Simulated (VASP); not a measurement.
# TbYAl4 (F-43m) in VASP: single point with PBE

Aim: the single point of TbYAl4 with PBE.

All numbers are computed with VASP 6.6.1; they aren't measurements. Logs are shortened: lines on timing, memory, paths and dates and some standing lists are left out, and cuts for length are marked.

**1. The cell of the first run**

It takes space group F-43m (No. 216, cubic). The conventional cell has a = 8.029 Å, b = 8.029 Å, c = 8.029 Å, α = 90.00°, β = 90.00°, γ = 90.00°. Tb (site symmetry -43m) has 12 Al at 3.33 Å and 4 Y at 3.48 Å within 4.4 Å. Within 4.4 Å of Y (site symmetry -43m) lie 12 Al at 3.33 Å and 4 Tb at 3.48 Å. Al (site symmetry 3m) has 6 Al at 2.81 to 2.87 Å and 3 Tb at 3.33 Å and 3 Y at 3.33 Å within 3.7 Å.

The cell was generated, and may not be a known phase.

**2. Single point, PBE**

The input, INCAR:

```
ALGO = All ; EDIFF = 1E-6
ENCUT = 690 ; GGA = PE
GGA_COMPAT = False ; ISEARCH = 1
ISIF = 2 ; ISMEAR = 0
KPAR = 4 ; LASPH = True
LCHARG = False ; LMAXMIX = 6
LREAL = False ; LWAVE = False
NBANDS = 30 ; NELM = 300
PREC = Accurate ; SIGMA = 0.1
```

The input, KPOINTS:

```
k-points
0
Gamma
  4 4 4
```

The input, POSCAR:

```
TbYAl4
1.0
    0.0000000000      4.0143091400      4.0143091400
    4.0143091400      0.0000000000      4.0143091400
    4.0143091400      4.0143091400      0.0000000000
Tb Y Al
1 1 4
Direct
    0.5000000000      0.5000000000      0.5000000000
    0.7500000000      0.7500000000      0.7500000000
    0.1262326000      0.1262326000      0.1262326000
    0.1262326000      0.1262326000      0.6213022000
    0.1262326000      0.6213022000      0.1262326000
    0.6213022000      0.1262326000      0.1262326000
```

Potentials or basis: VASP PAW PBE potentials, release 64 (Tb, Y_sv, Al).

Started as:

```console
$ cat potpaw_PBE.64/Tb/POTCAR potpaw_PBE.64/Y_sv/POTCAR potpaw_PBE.64/Al/POTCAR > POTCAR
$ mpirun -np 4 vasp_std > vasp.out
```

OUTCAR:

```text
EDIFF = 1E-6
   ENCUT = 690
   GGA = PE
   ISIF = 2
   ISMEAR = 0
   LASPH = True
   LREAL = False
   NELM = 300
   PREC = Accurate

 ion  position               nearest neighbor table
   1  0.500  0.500  0.500-   4 3.33   5 3.33   6 3.33   3 3.33   3 3.33   3 3.33   5 3.33   5 3.33
                             6 3.33   4 3.33   4 3.33   6 3.33   2 3.48   2 3.48   2 3.48   2 3.48
   2  0.750  0.750  0.750-   5 3.33   6 3.33   4 3.33   6 3.33   4 3.33   5 3.33   3 3.33   3 3.33
                             3 3.33   4 3.33   5 3.33   6 3.33   1 3.48   1 3.48   1 3.48   1 3.48
   3  0.126  0.126  0.126-   4 2.81   5 2.81   6 2.81   4 2.87   5 2.87   6 2.87   1 3.33   1 3.33
                             1 3.33   2 3.33   2 3.33   2 3.33
   4  0.126  0.126  0.621-   3 2.81   5 2.81   6 2.81   3 2.87   5 2.87   6 2.87   1 3.33   1 3.33
                             1 3.33   2 3.33   2 3.33   2 3.33
   5  0.126  0.621  0.126-   3 2.81   4 2.81   6 2.81   4 2.87   3 2.87   6 2.87   1 3.33   1 3.33
                             1 3.33   2 3.33   2 3.33   2 3.33
   6  0.621  0.126  0.126-   3 2.81   4 2.81   5 2.81   3 2.87   4 2.87   5 2.87   1 3.33   1 3.33
                             1 3.33   2 3.33   2 3.33   2 3.33

  LATTYP: Found a face centered cubic cell.
 ALAT       =     8.0286182800

  Lattice vectors:

 A1 = (   0.0000000000,   4.0143091400,   4.0143091400)
 A2 = (   4.0143091400,   0.0000000000,   4.0143091400)
 A3 = (   4.0143091400,   4.0143091400,   0.0000000000)

Analysis of symmetry for initial positions (statically):
=====================================================================
 Subroutine PRICEL returns:
 Original cell was already a primitive cell.

 Routine SETGRP: Setting up the symmetry group for a
 face centered cubic supercell.

 Subroutine GETGRP returns: Found 24 space group operations
 (whereof 24 operations were pure point group operations)
 out of a pool of 48 trial point group operations.

The static configuration has the point symmetry T_d .

Analysis of symmetry for dynamics (positions and initial velocities):
=====================================================================
 Subroutine PRICEL returns:
 Original cell was already a primitive cell.

 Routine SETGRP: Setting up the symmetry group for a
 face centered cubic supercell.

 Subroutine GETGRP returns: Found 24 space group operations
 (whereof 24 operations were pure point group operations)
 out of a pool of 48 trial point group operations.

The dynamic configuration has the point symmetry T_d .

 Subroutine INISYM returns: Found 24 space group operations
 (whereof 24 operations are pure point group operations),
 and found     1 'primitive' translations
[... 92 lines left out ...]
   ISIF   =      2    stress and relaxation
   ISYM   =      2    0-nonsym 1-usesym 2-fastsym
   POTIM  = 0.5000    time-step for ionic-motion
   TEBEG  =    0.0;   TEEND  =   0.0 temperature during run
   PSTRESS=    0.0 pullay stress
   NELECT =      42.0000    total number of electrons
   NUPDOWN=      -1.0000    fix difference up-down
   EMIN   =  10.00;   EMAX   =-10.00  energy-range for DOS
   EFERMI =   0.00;   METHOD = LEGACY
   ISMEAR =     0;   SIGMA  =   0.10  broadening in eV -4-tet -1-fermi 0-gaus
   EFERMI_NEDOS =   21; number of points for ismear=-14 and -15
   IALGO  =     58    algorithm
   IMIX   =      4    mixing-type and parameters
     AMIX     =   0.40;   BMIX     =  1.00
     AMIX_MAG =   1.60;   BMIX_MAG =  1.00
  volume/ion in A,a.u.               =      21.56       145.51
  Fermi-wavevector in a.u.,A,eV,Ry     =   1.125133  2.126193 17.223939  1.265924
  Thomas-Fermi vector in A             =   2.261808
   LORBIT       =      0    0 simple, 1 ext, 2 COOP (PROOUT), +10 PAW based schemes
   GGA     = PE    functional components
   LHFCALC =     F    Hartree Fock is set to
   AEXX    =    0.0000 exact exchange contribution
   IVDW    =     0    specifies the selected vdW correction
   LEPSILON=     F    determine dielectric tensor
   LRPA    =     F    only Hartree local field effects (RPA)
 non-spin polarized calculation
 Gauss-broadening in eV      SIGMA  =   0.10
  energy-cutoff  :      690.00
  volume of cell :      129.38
 maximum number of plane-waves:      5360
 NGX is ok and might be reduce to    50

 number of electron      42.0000003 magnetization

 Free energy of the ion-electron system (eV)
  ---------------------------------------------------
  ext. energy  EPLUGINS =         0.00000000
  ---------------------------------------------------
  free energy    TOTEN  =       -28.63357070 eV

  energy without entropy =      -28.39578167  energy(sigma->0) =      -28.51467618

 E-fermi :   5.3096     XC(G=0): -10.0473

 val. band max:        5.3090503287   @ k =   0.5000   0.2500   0.0000
 cond. band min:       5.3390502866   @ k =  -0.2500   0.5000   0.2500
 fundamental gap:      0.0299999579
 Fermi energy:         5.3095622776

 k-point     1 :       0.0000    0.0000    0.0000
  band No.  band energies     occupation
      1     -38.1594      2.00000
      2     -37.3421      2.00000
      3     -17.3634      2.00000
      4     -17.3634      2.00000
      5     -17.3634      2.00000
      6     -15.3425      2.00000
[... 253 lines left out ...]
     29       7.8255      0.00000
     30       8.4665      0.00000

------------------------ aborting loop because EDIFF is reached ----------------------------------------

  FORCE on cell =-STRESS in cart. coord.  units (eV):
  Direction    XX          YY          ZZ          XY          YZ          ZX
  --------------------------------------------------------------------------------------
  -------------------------------------------------------------------------------------
  Total       -2.6056387     -2.6056387     -2.6056387     -0.0000000     -0.0000000      0.0000000
  in kB      -32.2672793    -32.2672793    -32.2672793     -0.0000000     -0.0000000      0.0000000
  external PRESSURE =     -32.2672793 kB  Pullay stress =       0.0000000 kB

 VOLUME and BASIS-vectors are now :
 -----------------------------------------------------------------------------
  energy-cutoff  :      690.00
  volume of cell :      129.38
      direct lattice vectors                 reciprocal lattice vectors
     0.000000000  4.014309140  4.014309140    -0.124554433  0.124554433  0.124554433
     4.014309140  0.000000000  4.014309140     0.124554433 -0.124554433  0.124554433
     4.014309140  4.014309140  0.000000000     0.124554433  0.124554433 -0.124554433

 POSITION                                       TOTAL-FORCE (eV/Angst)
 -----------------------------------------------------------------------------------
      4.01431      4.01431      4.01431        -0.000000      0.000000     -0.000000
      6.02146      6.02146      6.02146        -0.000000      0.000000     -0.000000
      1.01347      1.01347      1.01347        -0.100575     -0.100575     -0.100575
      3.00084      3.00084      1.01347         0.100575      0.100575     -0.100575
      3.00084      1.01347      3.00084         0.100575     -0.100575      0.100575
      1.01347      3.00084      3.00084        -0.100575      0.100575      0.100575
 -----------------------------------------------------------------------------------
    total drift:                               -0.000000     -0.000000     -0.000000

  FREE ENERGIE OF THE ION-ELECTRON SYSTEM (eV)
  ---------------------------------------------------
  free  energy   TOTEN  =       -28.6335707018 eV

  energy  without entropy=      -28.3957473642  energy(sigma->0) =      -28.51465903
```

OSZICAR:

```text
N       E                     dE             d eps       ncg     rms           ort
DAV:   1     0.270082784049E+03    0.27008E+03   -0.20653E+04   240   0.622E+03
DAV:   2     0.155808310038E+02   -0.25450E+03   -0.24068E+03   240   0.672E+02
DAV:   3    -0.247425631294E+02   -0.40323E+02   -0.39272E+02   240   0.133E+02
[... 12 lines left out ...]
CGA:  82    -0.286335657241E+02   -0.12759E-05   -0.13003E-05   240   0.143E-04   0.128E-05
CGA:  83    -0.286335665548E+02   -0.83070E-06   -0.79389E-06   240   0.194E-04  -0.165E-05
CGA:  84    -0.286335681167E+02   -0.15619E-05   -0.15438E-05   240   0.141E-04   0.110E-05
CGA:  85    -0.286335687379E+02   -0.62118E-06   -0.57082E-06   240   0.115E-04  -0.139E-05
CGA:  86    -0.286335698961E+02   -0.11582E-05   -0.11175E-05   240   0.160E-04   0.111E-05
CGA:  87    -0.286335707018E+02   -0.80564E-06   -0.75756E-06   240   0.131E-04  -0.156E-05
   1 F= -.28633571E+02 E0= -.28514659E+02  d E =-.237823E+00
```

It took 4.3 min on 4 MPI ranks of Intel Xeon Platinum 8259CL at 2.50GHz (Skylake/Cascade Lake), shared host; peak memory 0.43 GiB.

Results:

```
Free energy            : -28.6336 eV
Pressure               : -3.2 GPa
Largest force          : 0.174 eV/Å
Band gap on the k mesh : zero (bands 21 and 22 overlap by 0.08 eV)
```

Forces in eV/Å, atoms in the order of the input:
```
Tb   0.000  0.000  0.000
Y    0.000  0.000  0.000
Al  -0.101 -0.101 -0.101
Al   0.101  0.101 -0.101
Al   0.101 -0.101  0.101
Al  -0.101  0.101  0.101
```

Caveat: the cell stands under tension; spin-orbit coupling is left out, which moves the levels of the heavy elements; semilocal functionals describe open f shells poorly, which spoils levels, moments and volumes. Spin polarisation is off, so any magnetic state and its effect on volume and gap are missing.

The gap in the log of VASP goes by the Fermi energy; the results here count the filled bands.